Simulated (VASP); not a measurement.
Here is a VASP 6.6.1 calculation.

POSCAR

```
In3Ga13As16
1.0
   11.4810600000      0.0000000000      0.0000000000
    0.0000000000     11.4810600000      0.0000000000
    0.0000000000      0.0000000000     11.4810600000
Ga In As
26 6 32
Direct
    0.0040350000      0.0040750000      0.9999010000
    0.0046150000      0.0044260000      0.5001450000
    0.0021400000      0.4953290000      0.0010590000
    0.0015930000      0.4955510000      0.4969390000
    0.4955610000      0.0045120000      0.9948210000
    0.4955280000      0.0034890000      0.5033740000
    0.4977670000      0.4955620000      0.9976660000
    0.2497180000      0.2500710000      0.9994380000
    0.2480460000      0.2484330000      0.4994940000
    0.2502570000      0.7505260000      0.9993820000
    0.2475360000      0.7509680000      0.4991620000
    0.7494980000      0.2515810000      0.9972830000
    0.7522630000      0.2497340000      0.5013450000
    0.2482190000      0.0021710000      0.2496220000
    0.2519710000      0.0021210000      0.7492170000
    0.2462850000      0.4977180000      0.2468750000
    0.2499580000      0.4975710000      0.7513600000
    0.7477830000      0.0067140000      0.7494160000
    0.7544130000      0.4925160000      0.2472340000
    0.7498490000      0.4940020000      0.7515320000
    0.0028630000      0.2515120000      0.2494800000
    0.9998560000      0.2498950000      0.7496270000
    0.0062640000      0.7473080000      0.2493320000
    0.4976320000      0.2496550000      0.2473890000
    0.4994660000      0.2482400000      0.7509440000
    0.4959880000      0.7515690000      0.7520780000
    0.4992430000      0.4963800000      0.5008960000
    0.7498550000      0.7486800000      0.9974330000
    0.7534120000      0.7499020000      0.5018350000
    0.7529880000      0.0066810000      0.2495280000
    0.0046330000      0.7502300000      0.7501320000
    0.4953410000      0.7500640000      0.2463780000
    0.1257000000      0.1277520000      0.1255920000
    0.1263640000      0.1255720000      0.6260780000
    0.1261890000      0.6237840000      0.1217130000
    0.1310050000      0.6170150000      0.6178930000
    0.6180090000      0.1311680000      0.1158400000
    0.6235040000      0.1281360000      0.6239760000
    0.6245670000      0.6100540000      0.1249340000
    0.6251770000      0.6244750000      0.6391170000
    0.3728130000      0.3745100000      0.1242130000
    0.3684690000      0.3661450000      0.6314530000
    0.3683450000      0.8834750000      0.1168940000
    0.3725320000      0.8742530000      0.6246610000
    0.8775280000      0.3708190000      0.1231310000
    0.8751540000      0.3746630000      0.6242210000
    0.8887580000      0.8748770000      0.1247600000
    0.8775820000      0.8903770000      0.6264970000
    0.3736490000      0.1259700000      0.3746740000
    0.3732610000      0.1275680000      0.8730790000
    0.3611190000      0.6231520000      0.3736410000
    0.3738170000      0.6247030000      0.8757750000
    0.8847470000      0.1338140000      0.3815950000
    0.8750240000      0.1260860000      0.8757260000
    0.8813840000      0.6177340000      0.3672710000
    0.8772800000      0.6101740000      0.8735470000
    0.1262670000      0.3730370000      0.3733620000
    0.1251660000      0.3735140000      0.8752410000
    0.1249770000      0.8759920000      0.3753490000
    0.1329550000      0.8829330000      0.8802040000
    0.6315260000      0.3665250000      0.3686450000
    0.6233750000      0.3726240000      0.8733530000
    0.6178760000      0.8822370000      0.3803480000
    0.6182610000      0.8829020000      0.8685710000
```

Contents of INCAR.step1:

```
SYSTEM = In3Ga13As16
ALGO = Normal
EDIFF = 1E-5
ENCUT = 520
GGA = PE
ISIF = 2
ISMEAR = -1
LASPH = .True.
LREAL = Auto
LUSENCCL = .False.
LWAVE = .True.
NBANDS = 326
NELM = 100
PREC = Accurate
SIGMA = 0.05
```

The input INCAR.step2:

```
SYSTEM = In3Ga13As16
ALGO = Normal
EDIFF = 1E-6
ENCUT = 520
GGA = PE
HFSCREEN = 0.2079
ISIF = 2
ISMEAR = -1
ISTART = 1
LASPH = .True.
LCHARG = .True.
LELF = .True.
LHFCALC = .True.
LREAL = Auto
LUSENCCL = .False.
LVHAR = .True.
LWAVE = .False.
NBANDS = 326
NELM = 100
PREC = Accurate
PRECFOCK = Fast
SIGMA = 0.05
```

KPOINTS

```
k-points
0
Gamma
  1 1 1
  0 0 0
```

Potentials or basis: VASP PAW PBE potentials, release 64 (Ga_d, In_d, As).

The run is started by

```sh
$ cat potpaw_PBE.64/Ga_d/POTCAR potpaw_PBE.64/In_d/POTCAR potpaw_PBE.64/As/POTCAR > POTCAR
$ cp INCAR.step1 INCAR
$ mpirun -np 1 vasp_gam > vasp.out
$ cp INCAR.step2 INCAR
$ mpirun -np 1 vasp_gam > vasp.out
```

Task: Estimate the largest force.

Result: 0.060 eV/Å.

Task: What does it give for the band gap on the k mesh?

Result: 1.13 eV.

Task: What does it give for the pressure?

Result: 0.8 GPa.

Forces on the atoms (eV/Å):
```
Ga   0.008  0.000  0.025
Ga   0.002 -0.006  0.015
Ga  -0.006 -0.006 -0.025
Ga   0.025 -0.001 -0.009
Ga  -0.006  0.010 -0.010
Ga   0.003 -0.007 -0.017
Ga   0.001 -0.010  0.005
Ga  -0.009  0.005 -0.004
Ga   0.016 -0.016  0.025
Ga  -0.009  0.027 -0.009
Ga   0.009 -0.034 -0.005
Ga  -0.007 -0.021  0.007
Ga  -0.012  0.016 -0.021
Ga   0.001 -0.004  0.001
Ga   0.009  0.009  0.004
Ga  -0.016  0.005  0.009
Ga  -0.004 -0.018 -0.018
Ga   0.000  0.009 -0.006
Ga  -0.021 -0.011 -0.030
Ga  -0.002 -0.022 -0.007
Ga   0.002  0.006  0.002
Ga   0.003  0.005  0.014
Ga   0.000  0.018 -0.023
Ga   0.022 -0.017 -0.019
Ga  -0.021  0.007 -0.021
Ga  -0.004  0.017 -0.025
In  -0.039 -0.012  0.005
In   0.016 -0.030 -0.001
In  -0.011  0.020 -0.019
In  -0.038  0.001 -0.013
In  -0.022 -0.025 -0.017
In  -0.013 -0.014  0.029
As  -0.012 -0.006 -0.016
As   0.009  0.014  0.000
As  -0.018 -0.003  0.008
As   0.003  0.022  0.024
As   0.027  0.008  0.025
As   0.010 -0.025  0.009
As   0.015  0.020  0.016
As  -0.003 -0.001 -0.005
As   0.011  0.003 -0.001
As  -0.001  0.030  0.012
As   0.019  0.005  0.026
As   0.015  0.008 -0.007
As  -0.011 -0.007 -0.014
As   0.009  0.014  0.026
As  -0.002 -0.001 -0.030
As  -0.023 -0.005 -0.027
As   0.005 -0.001  0.000
As   0.001 -0.003 -0.002
As   0.028  0.028  0.038
As  -0.003 -0.020 -0.008
As  -0.026 -0.035 -0.026
As   0.005  0.000 -0.006
As   0.017  0.020  0.031
As   0.027  0.027  0.042
As   0.013  0.023  0.005
As  -0.013 -0.010 -0.011
As  -0.009  0.004 -0.004
As  -0.033 -0.048 -0.012
As   0.020  0.004 -0.006
As   0.009  0.023  0.022
As   0.007  0.003  0.023
As   0.025  0.007  0.026
```

Caveat: the k points lie up to 0.55 Å⁻¹ apart; the PAW data sets were made with another functional, which shifts forces and pressure a little; spin-orbit coupling is left out, which moves the levels of the heavy elements. A k mesh can miss the band edges.

Run time: the HSE06 single point behind this (64 atoms in its input) took 25 min on one NVIDIA H100 GPU, with one MPI rank of AMD EPYC 7R13 (Zen 3). The host and GPU were shared, so the time is rough.
